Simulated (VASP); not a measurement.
Write the native input for VASP 6.6.1 that does the following.

```
Task                   : single point
Functional             : PBE
Dispersion             : D3(BJ)
Potentials or basis    : VASP PAW PBE potentials, release 64 (In_d, As)
Cutoff                 : 400 eV
k mesh                 : 9 × 9 × 1
Occupations            : gaussian, width 0.01 eV
Spin                   : no spin polarisation
Dipole correction      : yes
Further INCAR settings : ALGO = Normal; EDIFF = 1e-06; NBANDS = 16; NELMDL = -8
```

The structure of InAs lies in POSCAR:

```
InAs
1.0
    4.1190000000      0.0000000000      0.0000000000
   -2.0595000000      3.5671586382      0.0000000000
    0.0000000000      0.0000000000     28.0000000000
In As
1 1
Direct
    0.3333333333      0.6666666667      0.5128035714
    0.6666666667      0.3333333333      0.4871964286
```

One way to write it, as run:

INCAR

```
PREC     = Accurate       # precision mode
ENCUT    = 400            # plane-wave cutoff, eV
EDIFF    = 1E-6           # SCF threshold, eV
ISMEAR   = 0              # smearing method
SIGMA    = 0.01           # smearing width, eV
LREAL    = F              # projectors in reciprocal space
LASPH    = T              # aspherical terms in the spheres
NELM     = 120            # most SCF steps
ALGO     = Normal         # electronic algorithm
ISIF     = 2              # what is computed and relaxed
LWAVE    = F              # write WAVECAR
LCHARG   = T              # write CHGCAR
LDIPOL   = T            
IDIPOL   = 3            
DIPOL    = 0.5 0.5 0.500
GGA      = PE             # functional
IVDW     = 12             # dispersion correction
LELF     = T              # ELF
LVHAR    = T            
LVACPOTAV= T            
NBANDS   = 16             # bands
GGA_COMPAT= F            
NELMDL   = -8
```

KPOINTS

```
Automatic mesh
0
Gamma
  9 9 1
```

Potentials or basis: VASP PAW PBE potentials, release 64 (In_d, As).

The run is started by

```console
$ cat potpaw_PBE.64/In_d/POTCAR potpaw_PBE.64/As/POTCAR > POTCAR
$ mpirun -np 1 vasp_std > vasp.out
```

Results of the run:

| Item | Value |
| --- | --- |
| Largest force | 0.395 eV/Å |
| Band gap on the k mesh | 1.29 eV |
| Dispersion energy per atom | -0.150 eV |

Caveat: spin-orbit coupling is left out, which moves the levels of the heavy elements.

Wall time 2.4 min on 1 thread of Intel Xeon 8481C (shared host), peak memory 0.4 GiB.
